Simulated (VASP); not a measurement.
Set up this calculation in VASP 6.6.1, as the native input.

```yaml
Task: single point
Functional: PBEsol
Potentials_or_basis: VASP PAW PBE potentials, release 64 (Cl, Ir, Mg)
Cutoff: 520 eV
k_mesh: 3 × 3 × 3
Occupations: methfessel-paxton, width 0.15 eV
Spin: no spin polarisation
Dipole_correction: no
Further_INCAR_settings: ALGO = Normal; EDIFF = 1e-06; NBANDS = 36
```

The structure of MgIrCl6 (a cell with a defect) lies in POSCAR:

```
MgIrCl6
1.0
    6.2475640000     -0.1171900000      0.0238120000
    3.2259050000     -5.3527480000     -0.1047910000
    1.9930730000     -0.1654620000     -5.7305220000
Cl Ir Mg
6 1 1
Direct
    0.4229653165      0.6565773910      0.2156046602
    0.9335718310      0.6666977837      0.7778794471
    0.5504543147      0.3641664373      0.7760699729
    0.1036486451      0.3518344719      0.2250072498
    0.2367482524     -0.0066105497      0.7740996676
    0.7734276029      0.9727906326      0.2463158077
    0.1602017706      0.6683838603      1.0011095170
    0.8383678404      0.3377324332     -0.0127880330
```

These files were run (other wordings do the same):

INCAR

```
PREC     = Accurate       # precision mode
ENCUT    = 520            # plane-wave cutoff, eV
EDIFF    = 1E-6           # SCF threshold, eV
ISMEAR   = 1              # smearing method
SIGMA    = 0.15           # smearing width, eV
LREAL    = F              # projectors in reciprocal space
LASPH    = T              # aspherical terms in the spheres
NELM     = 100            # most SCF steps
ALGO     = Normal         # electronic algorithm
ISIF     = 2              # what is computed and relaxed
LWAVE    = F              # write WAVECAR
LCHARG   = F              # write CHGCAR
GGA      = PS             # functional
NBANDS   = 36             # bands
```

KPOINTS

```
Automatic mesh
0
Gamma
  3 3 3
```

Potentials or basis: VASP PAW PBE potentials, release 64 (Cl, Ir, Mg).

Command:

```console
$ cat potpaw_PBE.64/Cl/POTCAR potpaw_PBE.64/Ir/POTCAR potpaw_PBE.64/Mg/POTCAR > POTCAR
$ mpirun -np 1 vasp_std > vasp.out
```

It gave:

```
Pressure      : -0.5 GPa
Largest force : 1.438 eV/Å
```

Caveat: the k points lie up to 0.41 Å⁻¹ apart; the PAW data sets were made with another functional, which shifts forces and pressure a little; an odd number of electrons without spin polarisation forces a metal; a magnetic or distorted state may lie lower.

Run time: 63 s on 1 thread of AMD EPYC 9R45 96-Core Processor (Zen 5), on a shared host, peak memory 0.33 GiB.
